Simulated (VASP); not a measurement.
# PtSe2 in VASP: single point with PBEsol

Aim: the single point of PtSe2 with PBEsol.

All numbers are computed with VASP 6.6.1; they aren't measurements. Logs are shortened: lines on timing, memory, paths and dates and some standing lists are left out, and cuts for length are marked.

## Step 1: The cell of the first run

The cell holds a sheet with vacuum, 3 atoms: a = 3.684 Å, b = 3.684 Å, c = 18.650 Å, α = 90.00°, β = 90.00°, γ = 120.00°.

## Step 2: Single point, PBEsol

Input file INCAR:

```
PREC = Accurate
ENCUT = 400
EDIFF = 1E-6
ISMEAR = 0
SIGMA = 0.03
LREAL = False
LASPH = True
NELM = 120
ALGO = Normal
ISIF = 2
LWAVE = False
LCHARG = False
LDIPOL = True
IDIPOL = 3
DIPOL = 0.5 0.5 0.500
GGA = PS
NBANDS = 18
GGA_COMPAT = False
NELMDL = -8
```

Input file KPOINTS:

```
Automatic mesh
0
Gamma
  12 12 1
```

Input file POSCAR:

```
PtSe2
1.0
    3.6837148453      0.0000000000      0.0000000000
   -1.8418574226      3.1901906363      0.0000000000
    0.0000000000      0.0000000000     18.6496799311
Se Pt
2 1
Direct
    0.3333333333      0.6666666667      0.4289617854
    0.6666666667      0.3333333333      0.5710382146
    0.0000000000      0.0000000000      0.5000000000
```

Potentials or basis: VASP PAW PBE potentials, release 64 (Se, Pt).

Command:

```
cat potpaw_PBE.64/Se/POTCAR potpaw_PBE.64/Pt/POTCAR > POTCAR
mpirun -np 1 vasp_std > vasp.out
```

OUTCAR:

```text
PREC = Accurate
   ENCUT = 400
   EDIFF = 1E-6
   ISMEAR = 0
   LREAL = False
   LASPH = True
   NELM = 120
   ISIF = 2
   GGA = PS
   NELMDL = -8

 ion  position               nearest neighbor table
   1  0.333  0.667  0.429-   3 2.51   3 2.51   3 2.51
   2  0.667  0.333  0.571-   3 2.51   3 2.51   3 2.51
   3  0.000  0.000  0.500-   1 2.51   2 2.51   1 2.51   2 2.51   2 2.51   1 2.51

  LATTYP: Found a hexagonal cell.
 ALAT       =     3.6837148453
 C/A-ratio  =     5.0627371320

  Lattice vectors:

 A1 = (   3.6837148453,   0.0000000000,   0.0000000000)
 A2 = (  -1.8418574226,   3.1901906363,   0.0000000000)
 A3 = (   0.0000000000,   0.0000000000,  18.6496799311)

Analysis of symmetry for initial positions (statically):
=====================================================================
 Subroutine PRICEL returns:
 Original cell was already a primitive cell.

 Routine SETGRP: Setting up the symmetry group for a
 hexagonal supercell.

 Subroutine GETGRP returns: Found 12 space group operations
 (whereof 12 operations were pure point group operations)
 out of a pool of 24 trial point group operations.

The static configuration has the point symmetry D_3d.

Analysis of symmetry for dynamics (positions and initial velocities):
=====================================================================
 Subroutine PRICEL returns:
 Original cell was already a primitive cell.

 Routine SETGRP: Setting up the symmetry group for a
 hexagonal supercell.

 Subroutine GETGRP returns: Found 12 space group operations
 (whereof 12 operations were pure point group operations)
 out of a pool of 24 trial point group operations.

The dynamic configuration has the point symmetry D_3d.

 Subroutine INISYM returns: Found 12 space group operations
 (whereof 12 operations are pure point group operations),
 and found     1 'primitive' translations

----------------------------------------------------------------------------------------

                                     Primitive cell

  volume of cell :     219.1664

  direct lattice vectors                    reciprocal lattice vectors
     3.683714845  0.000000000  0.000000000     0.271465095  0.156730446  0.000000000
    -1.841857423  3.190190636  0.000000000     0.000000000  0.313460891  0.000000000
     0.000000000  0.000000000 18.649679931     0.000000000  0.000000000  0.053620223

  length of vectors
     3.683714845  3.683714845 18.649679931     0.313460891  0.313460891  0.053620223

  position of ions in fractional coordinates (direct lattice)
     0.333333333  0.666666667  0.428961785
     0.666666667  0.333333333  0.571038215
     0.000000000  0.000000000  0.500000000

  ion indices of the primitive-cell ions
   primitive index   ion index
                 1           1
                 2           2
                 3           3

----------------------------------------------------------------------------------------

 KPOINTS: Automatic mesh

Automatic generation of k-mesh.
 Grid dimensions read from file:
 generate k-points for:   12   12    1

 Generating k-lattice:

  Cartesian coordinates                     Fractional coordinates (reciprocal lattice)
     0.022622091  0.013060870  0.000000000     0.083333333  0.000000000  0.000000000
     0.000000000  0.026121741  0.000000000     0.000000000  0.083333333  0.000000000
     0.000000000  0.000000000  0.053620223     0.000000000  0.000000000  1.000000000

  Length of vectors
     0.026121741  0.026121741  0.053620223

  Shift w.r.t. Gamma in fractional coordinates (k-lattice)
     0.000000000  0.000000000  0.000000000

 Subroutine IBZKPT returns following result:
 ===========================================

 Found     19 irreducible k-points:

 Following reciprocal coordinates:
            Coordinates               Weight
  0.000000  0.000000  0.000000      1.000000
  0.083333 -0.000000  0.000000      6.000000
  0.166667 -0.000000  0.000000      6.000000
  0.250000  0.000000  0.000000      6.000000
  0.333333 -0.000000  0.000000      6.000000
  0.416667 -0.000000  0.000000      6.000000
[... 11 lines left out ...]
  0.333333  0.250000  0.000000     12.000000
  0.333333  0.333333  0.000000      2.000000
   k-points           NKPTS =     19   k-points in BZ     NKDIM =     19   number of bands    NBANDS=     18
   number of dos      NEDOS =    301   number of ions     NIONS =      3
   total plane-waves  NPLWV =  72576
   dimension x,y,z NGX =    24 NGY =   24 NGZ =  126
   dimension x,y,z NGXF=    48 NGYF=   48 NGZF=  252
   ions per type =               2   1
   NGX,Y,Z   is equivalent  to a cutoff of  10.83, 10.83, 11.23 a.u.
   NGXF,Y,Z  is equivalent  to a cutoff of  21.66, 21.66, 22.46 a.u.
 SYSTEM =  unknown system
   PREC   = accura    normal or accurate (medium, high low for compatibility)
   ISTART =      0    job   : 0-new  1-cont  2-samecut
   ICHARG =      2    charge: 1-file 2-atom 10-const
   ISPIN  =      1    spin polarized calculation?
   LNONCOLLINEAR =      F non collinear calculations
   LSORBIT =      F    spin-orbit coupling
   LASPH  =      T    aspherical Exc in radial PAW
   ENCUT  =  400.0 eV  29.40 Ry    5.42 a.u.   6.01  6.01 30.41*2*pi/ulx,y,z
   NELM   =    120;   NELMIN=  2; NELMDL= -8     # of ELM steps
   EDIFF  = 0.1E-05   stopping-criterion for ELM
   LREAL  =      F    real-space projection
   EDIFFG = 0.1E-04   stopping-criterion for IOM
   NSW    =      0    number of steps for IOM
   IBRION =     -1    ionic relax: 0-MD 1-quasi-New 2-CG
   NFREE  =      0    steps in history (QN), initial steepest desc. (CG)
   ISIF   =      2    stress and relaxation
   ISYM   =      2    0-nonsym 1-usesym 2-fastsym
   POTIM  = 0.5000    time-step for ionic-motion
   TEBEG  =    0.0;   TEEND  =   0.0 temperature during run
   PSTRESS=    0.0 pullay stress
   NELECT =      22.0000    total number of electrons
   NUPDOWN=      -1.0000    fix difference up-down
   EMIN   =  10.00;   EMAX   =-10.00  energy-range for DOS
   EFERMI =   0.00;   METHOD = LEGACY
   ISMEAR =     0;   SIGMA  =   0.03  broadening in eV -4-tet -1-fermi 0-gaus
   EFERMI_NEDOS =   21; number of points for ismear=-14 and -15
   IALGO  =     38    algorithm
   IMIX   =      4    mixing-type and parameters
     AMIX     =   0.40;   BMIX     =  1.00
     AMIX_MAG =   1.60;   BMIX_MAG =  1.00
  volume/ion in A,a.u.               =      73.06       493.00
  Fermi-wavevector in a.u.,A,eV,Ry     =   0.760836  1.437772  7.876024  0.578871
  Thomas-Fermi vector in A             =   1.859942
   LORBIT       =      0    0 simple, 1 ext, 2 COOP (PROOUT), +10 PAW based schemes
   GGA     = PS    functional components
   LHFCALC =     F    Hartree Fock is set to
   AEXX    =    0.0000 exact exchange contribution
   IVDW    =     0    specifies the selected vdW correction
   LEPSILON=     F    determine dielectric tensor
   LRPA    =     F    only Hartree local field effects (RPA)
 non-spin polarized calculation
 Gauss-broadening in eV      SIGMA  =   0.03
  energy-cutoff  :      400.00
  volume of cell :      219.17
 maximum number of plane-waves:      4032
   NGX = 13   NGY = 13   NGZ = 61

 dipolmoment           0.000000      0.000000      0.000000 electrons x Angstroem

 number of electron      22.0000005 magnetization

 dipolmoment           0.000000      0.000000     -0.000000 electrons x Angstroem

 Free energy of the ion-electron system (eV)
  ---------------------------------------------------
  ext. energy  EPLUGINS =         0.00000000
  ---------------------------------------------------
  free energy    TOTEN  =       -15.77451154 eV

  energy without entropy =      -15.77451154  energy(sigma->0) =      -15.77451154

 E-fermi :  -2.3916     XC(G=0):  -3.6419

 val. band max:       -2.5954522373   @ k =   0.0833  -0.0000   0.0000
 cond. band min:      -1.2490165598   @ k =   0.2500   0.0000   0.0000
 fundamental gap:      1.3464356776
 Fermi energy:        -2.3915550996

 k-point     1 :       0.0000    0.0000    0.0000
  band No.  band energies     occupation
      1     -16.7853      2.00000
      2     -14.9667      2.00000
      3      -7.8906      2.00000
      4      -7.8117      2.00000
      5      -7.8117      2.00000
      6      -5.5618      2.00000
[... 10 lines left out ...]
     17       3.1711      0.00000
     18       4.3281      0.00000

 k-point     2 :       0.0833   -0.0000    0.0000
  band No.  band energies     occupation
      1     -16.7075      2.00000
      2     -14.9695      2.00000
      3      -7.8366      2.00000
      4      -7.8076      2.00000
      5      -7.7662      2.00000
      6      -5.6703      2.00000
[... 10 lines left out ...]
     17       3.3922      0.00000
     18       4.4309      0.00000

 k-point     3 :       0.1667   -0.0000    0.0000
  band No.  band energies     occupation
      1     -16.4837      2.00000
      2     -14.9783      2.00000
      3      -7.8653      2.00000
      4      -7.6466      2.00000
      5      -7.5871      2.00000
      6      -6.0675      2.00000
[... 10 lines left out ...]
     17       3.7913      0.00000
     18       4.6440      0.00000

 k-point     4 :       0.2500    0.0000    0.0000
  band No.  band energies     occupation
      1     -16.1458      2.00000
      2     -14.9937      2.00000
      3      -7.8773      2.00000
      4      -7.5065      2.00000
      5      -7.3259      2.00000
      6      -6.6662      2.00000
[... 10 lines left out ...]
     17       4.3323      0.00000
     18       5.0281      0.00000

 k-point     5 :       0.3333   -0.0000    0.0000
  band No.  band energies     occupation
      1     -15.7566      2.00000
      2     -15.0143      2.00000
      3      -8.1432      2.00000
      4      -7.4165      2.00000
      5      -7.3349      2.00000
      6      -6.6208      2.00000
[... 10 lines left out ...]
     17       4.5266      0.00000
     18       5.2344      0.00000

 k-point     6 :       0.4167   -0.0000    0.0000
  band No.  band energies     occupation
      1     -15.4212      2.00000
      2     -15.0371      2.00000
      3      -8.6726      2.00000
      4      -7.3931      2.00000
      5      -7.0627      2.00000
      6      -6.4052      2.00000
[... 10 lines left out ...]
     17       5.0511      0.00000
     18       5.9799      0.00000

 k-point     7 :       0.5000    0.0000    0.0000
  band No.  band energies     occupation
      1     -15.2782      2.00000
      2     -15.0532      2.00000
      3      -8.9000      2.00000
      4      -7.3933      2.00000
      5      -6.7135      2.00000
      6      -6.5517      2.00000
[... 10 lines left out ...]
     17       5.6114      0.00000
     18       6.2250      0.00000

 k-point     8 :       0.0833    0.0833    0.0000
  band No.  band energies     occupation
      1     -16.5566      2.00000
      2     -14.9753      2.00000
      3      -7.8502      2.00000
      4      -7.7004      2.00000
      5      -7.6523      2.00000
      6      -5.8275      2.00000
[... 10 lines left out ...]
     17       4.0187      0.00000
     18       4.4282      0.00000
[... 124 lines left out ...]
     17       5.3896      0.00000
     18       5.6212      0.00000

 k-point    15 :       0.3333    0.1667    0.0000
  band No.  band energies     occupation
      1     -15.3045      2.00000
      2     -15.0394      2.00000
      3      -8.4289      2.00000
      4      -7.5753      2.00000
      5      -6.9307      2.00000
      6      -6.3210      2.00000
[... 10 lines left out ...]
     17       5.5930      0.00000
     18       6.0967      0.00000

 k-point    16 :       0.4167    0.1667    0.0000
  band No.  band energies     occupation
      1     -15.1763      2.00000
      2     -15.0544      2.00000
      3      -8.6147      2.00000
      4      -7.5736      2.00000
      5      -6.7750      2.00000
      6      -6.3059      2.00000
[... 10 lines left out ...]
     17       5.7581      0.00000
     18       5.9476      0.00000

 k-point    17 :       0.2500    0.2500    0.0000
  band No.  band energies     occupation
      1     -15.3127      2.00000
      2     -15.0354      2.00000
      3      -8.1662      2.00000
      4      -7.6025      2.00000
      5      -7.1325      2.00000
      6      -6.4430      2.00000
[... 10 lines left out ...]
     17       6.1080      0.00000
     18       6.2872      0.00000

 k-point    18 :       0.3333    0.2500    0.0000
  band No.  band energies     occupation
      1     -15.1224      2.00000
      2     -15.0490      2.00000
      3      -8.2772      2.00000
      4      -7.6351      2.00000
      5      -7.2439      2.00000
      6      -6.2754      2.00000
[... 10 lines left out ...]
     17       6.1241      0.00000
     18       6.5220      0.00000

 k-point    19 :       0.3333    0.3333    0.0000
  band No.  band energies     occupation
      1     -15.0528      2.00000
      2     -15.0528      2.00000
      3      -8.0224      2.00000
      4      -7.6590      2.00000
      5      -7.6590      2.00000
      6      -6.1640      2.00000
[... 10 lines left out ...]
     17       6.2220      0.00000
     18       6.4770      0.00000

------------------------ aborting loop because EDIFF is reached ----------------------------------------

 vacuum level on the upper side and lower side of the slab       (xc-potential included)        -0.142        -0.142

  FORCE on cell =-STRESS in cart. coord.  units (eV):
  Direction    XX          YY          ZZ          XY          YZ          ZX
  --------------------------------------------------------------------------------------
  -------------------------------------------------------------------------------------
  Total       -0.1829586     -0.1829586     -0.6306075     -0.0000000      0.0000000     -0.0000000
  in kB       -1.3374861     -1.3374861     -4.6099443     -0.0000000      0.0000000     -0.0000000
  external PRESSURE =      -2.4283055 kB  Pullay stress =       0.0000000 kB

 VOLUME and BASIS-vectors are now :
 -----------------------------------------------------------------------------
  energy-cutoff  :      400.00
  volume of cell :      219.17
      direct lattice vectors                 reciprocal lattice vectors
     3.683714845  0.000000000  0.000000000     0.271465095  0.156730446  0.000000000
    -1.841857423  3.190190636  0.000000000     0.000000000  0.313460891  0.000000000
     0.000000000  0.000000000 18.649679931     0.000000000  0.000000000  0.053620223

 POSITION                                       TOTAL-FORCE (eV/Angst)
 -----------------------------------------------------------------------------------
     -0.00000      2.12679      8.00000         0.000000     -0.000000      0.227508
      1.84186      1.06340     10.64968         0.000000      0.000000     -0.227508
      0.00000      0.00000      9.32484        -0.000000      0.000000      0.000000
 -----------------------------------------------------------------------------------
    total drift:                               -0.000000      0.000000     -0.000000

  FREE ENERGIE OF THE ION-ELECTRON SYSTEM (eV)
  ---------------------------------------------------
  free  energy   TOTEN  =       -15.7745115368 eV

  energy  without entropy=      -15.7745115368  energy(sigma->0) =      -15.77451154

 vacuum level on the upper side and lower side of the slab         2.958         2.958
```

It took 73 s on 1 thread of Intel Xeon 8481C, shared host; peak memory 0.26 GiB.

Results:

| Property | Result |
| --- | --- |
| Free energy | -15.7745 eV |
| Largest force | 0.228 eV/Å |
| Band gap on the k mesh | 1.35 eV (least direct gap 1.67 eV) |

Forces on the atoms (eV/Å):
```
Se   0.000  0.000  0.228
Se   0.000  0.000 -0.228
Pt   0.000  0.000  0.000
```

Levels at points of the mesh, in eV from the valence-band top:
| k point | band 9 | band 10 | band 11 | band 12 | band 13 | band 14 |
| --- | --- | --- | --- | --- | --- | --- |
| (0.00, 0.00, 0.00) | -0.74 | 0.00 | 0.00 | 2.99 | 2.99 | 4.55 |
| (0.50, 0.00, 0.00) | -2.01 | -1.84 | -1.55 | 2.42 | 2.71 | 4.61 |

Caveat: the PAW data sets were made with another functional, which shifts forces and pressure a little; spin-orbit coupling is left out, which moves the levels of the heavy elements.
